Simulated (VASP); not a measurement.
# SnSeS (P3m1) in VASP: further runs

The runs below take SnSeS through single point, with LDA.

Program: VASP 6.6.1. These are calculated values, not measurements. Logs are shortened: lines on timing, memory, paths and dates and some standing lists are left out, and cuts for length are marked.

### Step 1. The cell of the first run

The structure is trigonal, space group P3m1 (No. 156). The conventional cell has a = 3.760 Å, b = 3.760 Å, c = 6.364 Å, α = 90.00°, β = 90.00°, γ = 120.00°. Within 3.4 Å of Sn (site symmetry 3m) lie 3 S at 2.61 Å and 3 Se at 2.69 Å. Se (site symmetry 3m) has 3 Sn at 2.69 Å within 3.5 Å. S (site symmetry 3m) has 3 Sn at 2.61 Å within 3.4 Å.

### Step 2. Single point, LDA

Contents of INCAR:

```
ALGO = Normal ; EDIFF = 1E-6
ENCUT = 500 ; GGA_COMPAT = False
ISIF = 2 ; ISMEAR = 0
LASPH = True ; LCHARG = False
LREAL = False ; LWAVE = False
NBANDS = 20 ; NELM = 120
PREC = Accurate ; SIGMA = 0.01
```

Contents of KPOINTS:

```
k-points
0
Gamma
  5 5 3
```

Contents of POSCAR:

```
SnSeS
1.0
    3.7602030000      0.0000000000      0.0000000000
   -1.8801010000      3.2564310000      0.0000000000
    0.0000000000      0.0000000000      6.3640250000
Sn Se S
1 1 1
Direct
    0.3333333333      0.6666666667      0.0076460000
    0.0000000000      0.0000000000      0.7577100000
    0.6666666667      0.3333333333      0.2346450000
```

Potentials or basis: VASP PAW LDA potentials, release 64 (Sn_d, Se, S).

Run with:

```
$ cat potpaw_LDA.64/Sn_d/POTCAR potpaw_LDA.64/Se/POTCAR potpaw_LDA.64/S/POTCAR > POTCAR
$ mpirun -np 1 vasp_std > vasp.out
```

OUTCAR:

```text
EDIFF = 1E-6
   ENCUT = 500
   ISIF = 2
   ISMEAR = 0
   LASPH = True
   LREAL = False
   NELM = 120
   PREC = Accurate

 ion  position               nearest neighbor table
   1  0.333  0.667  0.008-   3 2.61   3 2.61   3 2.61   2 2.69   2 2.69   2 2.69
   2  0.000  0.000  0.758-   1 2.69   1 2.69   1 2.69
   3  0.667  0.333  0.235-   1 2.61   1 2.61   1 2.61

  LATTYP: Found a hexagonal cell.
 ALAT       =     3.7602030000
 C/A-ratio  =     1.6924684651

  Lattice vectors:

 A1 = (   3.7602030000,   0.0000000000,   0.0000000000)
 A2 = (  -1.8801010000,   3.2564310000,   0.0000000000)
 A3 = (   0.0000000000,   0.0000000000,   6.3640250000)

Analysis of symmetry for initial positions (statically):
=====================================================================
 Subroutine PRICEL returns:
 Original cell was already a primitive cell.

 Routine SETGRP: Setting up the symmetry group for a
 hexagonal supercell.

 Subroutine GETGRP returns: Found  6 space group operations
 (whereof  6 operations were pure point group operations)
 out of a pool of 24 trial point group operations.

The static configuration has the point symmetry C_3v.

Analysis of symmetry for dynamics (positions and initial velocities):
=====================================================================
 Subroutine PRICEL returns:
 Original cell was already a primitive cell.

 Routine SETGRP: Setting up the symmetry group for a
 hexagonal supercell.

 Subroutine GETGRP returns: Found  6 space group operations
 (whereof  6 operations were pure point group operations)
 out of a pool of 24 trial point group operations.

The dynamic configuration has the point symmetry C_3v.

 Subroutine INISYM returns: Found  6 space group operations
 (whereof  6 operations are pure point group operations),
 and found     1 'primitive' translations

----------------------------------------------------------------------------------------

                                     Primitive cell

  volume of cell :      77.9265

  direct lattice vectors                    reciprocal lattice vectors
     3.760203000  0.000000000  0.000000000     0.265943089  0.153542288  0.000000000
    -1.880101000  3.256431000  0.000000000     0.000000000  0.307084658  0.000000000
     0.000000000  0.000000000  6.364025000     0.000000000  0.000000000  0.157133261

  length of vectors
     3.760203000  3.760202472  6.364025000     0.307084615  0.307084658  0.157133261

  position of ions in fractional coordinates (direct lattice)
     0.333333333  0.666666667  0.007646000
     0.000000000  0.000000000  0.757710000
     0.666666667  0.333333333  0.234645000

  ion indices of the primitive-cell ions
   primitive index   ion index
                 1           1
                 2           2
                 3           3

----------------------------------------------------------------------------------------

 KPOINTS: k-points

Automatic generation of k-mesh.
 Grid dimensions read from file:
 generate k-points for:    5    5    3

 Generating k-lattice:

  Cartesian coordinates                     Fractional coordinates (reciprocal lattice)
     0.053188618  0.030708458  0.000000000     0.200000000 -0.000000000  0.000000000
     0.000000000  0.061416932  0.000000000     0.000000000  0.200000000  0.000000000
     0.000000000  0.000000000  0.052377754     0.000000000  0.000000000  0.333333333

  Length of vectors
     0.061416923  0.061416932  0.052377754

  Shift w.r.t. Gamma in fractional coordinates (k-lattice)
     0.000000000  0.000000000  0.000000000

 Subroutine IBZKPT returns following result:
 ===========================================

 Found     12 irreducible k-points:

 Following reciprocal coordinates:
            Coordinates               Weight
  0.000000  0.000000  0.000000      1.000000
  0.200000  0.000000  0.000000      6.000000
  0.400000  0.000000  0.000000      6.000000
  0.200000  0.200000  0.000000      6.000000
  0.400000  0.200000  0.000000      6.000000
  0.000000  0.000000  0.333333      2.000000
  0.200000  0.000000  0.333333      6.000000
  0.000000  0.200000  0.333333      6.000000
  0.400000  0.000000  0.333333      6.000000
  0.000000  0.400000  0.333333      6.000000
  0.200000  0.200000  0.333333     12.000000
  0.400000  0.200000  0.333333     12.000000
   k-points           NKPTS =     12   k-points in BZ     NKDIM =     12   number of bands    NBANDS=     20
   number of dos      NEDOS =    301   number of ions     NIONS =      3
   total plane-waves  NPLWV =  37632
   dimension x,y,z NGX =    28 NGY =   28 NGZ =   48
   dimension x,y,z NGXF=    56 NGYF=   56 NGZF=   96
   ions per type =               1   1   1
   NGX,Y,Z   is equivalent  to a cutoff of  12.38, 12.38, 12.54 a.u.
   NGXF,Y,Z  is equivalent  to a cutoff of  24.76, 24.76, 25.08 a.u.
 SYSTEM =  unknown system
   PREC   = accura    normal or accurate (medium, high low for compatibility)
   ISTART =      0    job   : 0-new  1-cont  2-samecut
   ICHARG =      2    charge: 1-file 2-atom 10-const
   ISPIN  =      1    spin polarized calculation?
   LNONCOLLINEAR =      F non collinear calculations
   LSORBIT =      F    spin-orbit coupling
   LASPH  =      T    aspherical Exc in radial PAW
   ENCUT  =  500.0 eV  36.75 Ry    6.06 a.u.   6.86  6.86 11.60*2*pi/ulx,y,z
   NELM   =    120;   NELMIN=  2; NELMDL= -5     # of ELM steps
   EDIFF  = 0.1E-05   stopping-criterion for ELM
   LREAL  =      F    real-space projection
   EDIFFG = 0.1E-04   stopping-criterion for IOM
   NSW    =      0    number of steps for IOM
   IBRION =     -1    ionic relax: 0-MD 1-quasi-New 2-CG
   NFREE  =      0    steps in history (QN), initial steepest desc. (CG)
   ISIF   =      2    stress and relaxation
   ISYM   =      2    0-nonsym 1-usesym 2-fastsym
   POTIM  = 0.5000    time-step for ionic-motion
   TEBEG  =    0.0;   TEEND  =   0.0 temperature during run
   PSTRESS=    0.0 pullay stress
   NELECT =      26.0000    total number of electrons
   NUPDOWN=      -1.0000    fix difference up-down
   EMIN   =  10.00;   EMAX   =-10.00  energy-range for DOS
   EFERMI =   0.00;   METHOD = LEGACY
   ISMEAR =     0;   SIGMA  =   0.01  broadening in eV -4-tet -1-fermi 0-gaus
   EFERMI_NEDOS =   21; number of points for ismear=-14 and -15
   IALGO  =     38    algorithm
   IMIX   =      4    mixing-type and parameters
     AMIX     =   0.40;   BMIX     =  1.00
     AMIX_MAG =   1.60;   BMIX_MAG =  1.00
  volume/ion in A,a.u.               =      25.98       175.29
  Fermi-wavevector in a.u.,A,eV,Ry     =   1.135458  2.145704 17.541502  1.289264
  Thomas-Fermi vector in A             =   2.272162
   LORBIT       =      0    0 simple, 1 ext, 2 COOP (PROOUT), +10 PAW based schemes
   GGA     = CA    functional components
   LHFCALC =     F    Hartree Fock is set to
   AEXX    =    0.0000 exact exchange contribution
   IVDW    =     0    specifies the selected vdW correction
   LEPSILON=     F    determine dielectric tensor
   LRPA    =     F    only Hartree local field effects (RPA)
 non-spin polarized calculation
 Gauss-broadening in eV      SIGMA  =   0.01
  energy-cutoff  :      500.00
  volume of cell :       77.93
 maximum number of plane-waves:      1991
 NGX is ok and might be reduce to    28
   NGX = 13   NGY = 13   NGZ = 23

 number of electron      26.0000002 magnetization

 Free energy of the ion-electron system (eV)
  ---------------------------------------------------
  ext. energy  EPLUGINS =         0.00000000
  ---------------------------------------------------
  free energy    TOTEN  =       -14.30584899 eV

  energy without entropy =      -14.30584899  energy(sigma->0) =      -14.30584899

 E-fermi :   3.6261     XC(G=0):  -9.4983

 val. band max:        3.5606135143   @ k =   0.0000   0.0000   0.3333
 cond. band min:       4.5065211645   @ k =   0.0000   0.4000   0.3333
 fundamental gap:      0.9459076503
 Fermi energy:         3.6260800055

 k-point     1 :       0.0000    0.0000    0.0000
  band No.  band energies     occupation
      1     -17.4851      2.00000
      2     -17.4851      2.00000
      3     -17.4480      2.00000
      4     -17.4287      2.00000
      5     -17.4287      2.00000
      6     -10.1274      2.00000
[... 12 lines left out ...]
     19      12.6596      0.00000
     20      12.6599      0.00000

 k-point     2 :       0.2000    0.0000    0.0000
  band No.  band energies     occupation
      1     -17.5049      2.00000
      2     -17.4716      2.00000
      3     -17.4414      2.00000
      4     -17.4314      2.00000
      5     -17.4245      2.00000
      6      -9.7230      2.00000
[... 12 lines left out ...]
     19      11.9768      0.00000
     20      12.6790      0.00000

 k-point     3 :       0.4000    0.0000    0.0000
  band No.  band energies     occupation
      1     -17.5412      2.00000
      2     -17.4624      2.00000
      3     -17.4540      2.00000
      4     -17.4084      2.00000
      5     -17.4048      2.00000
      6      -8.7291      2.00000
[... 12 lines left out ...]
     19      12.5933      0.00000
     20      13.3976      0.00000

 k-point     4 :       0.2000    0.2000    0.0000
  band No.  band energies     occupation
      1     -17.5210      2.00000
      2     -17.4745      2.00000
      3     -17.4415      2.00000
      4     -17.4289      2.00000
      5     -17.4060      2.00000
      6      -9.0019      2.00000
[... 153 lines left out ...]
 k-point    11 :       0.2000    0.2000    0.3333
  band No.  band energies     occupation
      1     -17.5211      2.00000
      2     -17.4745      2.00000
      3     -17.4415      2.00000
      4     -17.4288      2.00000
      5     -17.4060      2.00000
      6      -8.9436      2.00000
[... 12 lines left out ...]
     19      11.4231      0.00000
     20      12.6556      0.00000

 k-point    12 :       0.4000    0.2000    0.3333
  band No.  band energies     occupation
      1     -17.5282      2.00000
      2     -17.4814      2.00000
      3     -17.4428      2.00000
      4     -17.4117      2.00000
      5     -17.4068      2.00000
      6      -8.1880      2.00000
[... 12 lines left out ...]
     19      12.3123      0.00000
     20      13.2129      0.00000

------------------------ aborting loop because EDIFF is reached ----------------------------------------

  FORCE on cell =-STRESS in cart. coord.  units (eV):
  Direction    XX          YY          ZZ          XY          YZ          ZX
  --------------------------------------------------------------------------------------
  -------------------------------------------------------------------------------------
  Total       -1.0933508     -1.0933506     -0.9032154     -0.0000002      0.0000000     -0.0000000
  in kB      -22.4794187    -22.4794143    -18.5702130     -0.0000035      0.0000000     -0.0000000
  external PRESSURE =     -21.1763487 kB  Pullay stress =       0.0000000 kB

 VOLUME and BASIS-vectors are now :
 -----------------------------------------------------------------------------
  energy-cutoff  :      500.00
  volume of cell :       77.93
      direct lattice vectors                 reciprocal lattice vectors
     3.760203000  0.000000000  0.000000000     0.265943089  0.153542288  0.000000000
    -1.880101000  3.256431000  0.000000000     0.000000000  0.307084658  0.000000000
     0.000000000  0.000000000  6.364025000     0.000000000  0.000000000  0.157133261

 POSITION                                       TOTAL-FORCE (eV/Angst)
 -----------------------------------------------------------------------------------
      0.00000      2.17095      0.04866        -0.000000     -0.000000     -0.015680
      0.00000      0.00000      4.82209        -0.000000      0.000000      0.090845
      1.88010      1.08548      1.49329         0.000000     -0.000000     -0.075166
 -----------------------------------------------------------------------------------
    total drift:                                0.000001      0.000000      0.000237

  FREE ENERGIE OF THE ION-ELECTRON SYSTEM (eV)
  ---------------------------------------------------
  free  energy   TOTEN  =       -14.3058489908 eV

  energy  without entropy=      -14.3058489908  energy(sigma->0) =      -14.30584899
```

It took 17 s on 1 thread of Intel Xeon Platinum 8488C (Sapphire Rapids), shared host; peak memory 0.17 GiB.

Results:

```yaml
Free_energy: -14.3058 eV
Pressure: -2.1 GPa
Largest_force: 0.091 eV/Å
Band_gap_on_the_k_mesh: 0.95 eV (least direct gap 1.20 eV)
```

Forces in eV/Å, atoms in the order of the input:
```
Sn   0.000  0.000 -0.016
Se   0.000  0.000  0.091
S    0.000  0.000 -0.075
```

Caveat: spin-orbit coupling is left out, which moves the levels of the heavy elements; an odd mesh through Γ misses points on the zone boundary, where band edges can lie.

[end of part 1 of 2]
